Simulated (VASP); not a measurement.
SnO: single point with PBE+D3(BJ)

SnO, a slab with vacuum:

```
Sn O
1.0
     3.93973    0.00000    0.00000
     0.00000    3.37629    0.00000
     0.00000    0.00000   22.82681
Sn O
4 4
Cartesian
  0.5080 0.8441 7.1634
  2.4779 2.5322 4.5000
  4.4477 3.0949 13.8268
  2.4779 1.4068 11.1634
  1.6982 2.5322 6.4972
  -0.2716 0.8441 5.1662
  3.2575 1.4068 13.1606
  5.2274 3.0949 11.8296
```

This cell differs from its parent crystal: layers slid over each other.

| Quantity | Value |
| --- | --- |
| Program | VASP 6.6.1 |
| Task | single point |
| Functional | PBE |
| Dispersion | D3(BJ) |
| Potentials or basis | VASP PAW PBE potentials, release 64 (Sn_d, O) |
| Cutoff | 520 eV |
| k mesh | 7 × 8 × 1 |
| Occupations | gaussian, width 0.05 eV |
| Spin | no spin polarisation |
| Dipole correction | yes |
| Further INCAR settings | ALGO = Normal; EDIFF = 1e-06; NBANDS = 50; NELMDL = -8 |

```
Largest force              : 0.156 eV/Å
Band gap on the k mesh     : 2.21 eV (least direct gap 2.23 eV)
Dispersion energy per atom : -0.167 eV
```

Forces on the atoms (eV/Å):
```
Sn  -0.007 -0.010  0.156
Sn  -0.030 -0.002 -0.067
Sn   0.030  0.002  0.067
Sn   0.007  0.010 -0.156
O    0.044 -0.006  0.011
O    0.022  0.003 -0.009
O   -0.022 -0.003  0.009
O   -0.044  0.006 -0.011
```

Levels at points of the mesh, in eV from the valence-band top:
```
           k point  band 38  band 39  band 40  band 41  band 42  band 43
(0.00, 0.00, 0.00)    -1.44    -0.57    -0.10     3.28     3.49     3.56
(0.00, 0.50, 0.00)    -0.41    -0.40    -0.02     2.21     2.50     2.54
```

Run time: 26 min on 1 thread of Intel Xeon 8259CL, with other jobs on the host, peak memory 0.61 GiB.

Caveat: the cell differs from its parent crystal (layers slid over each other); spin-orbit coupling is left out, which moves the levels of the heavy elements.
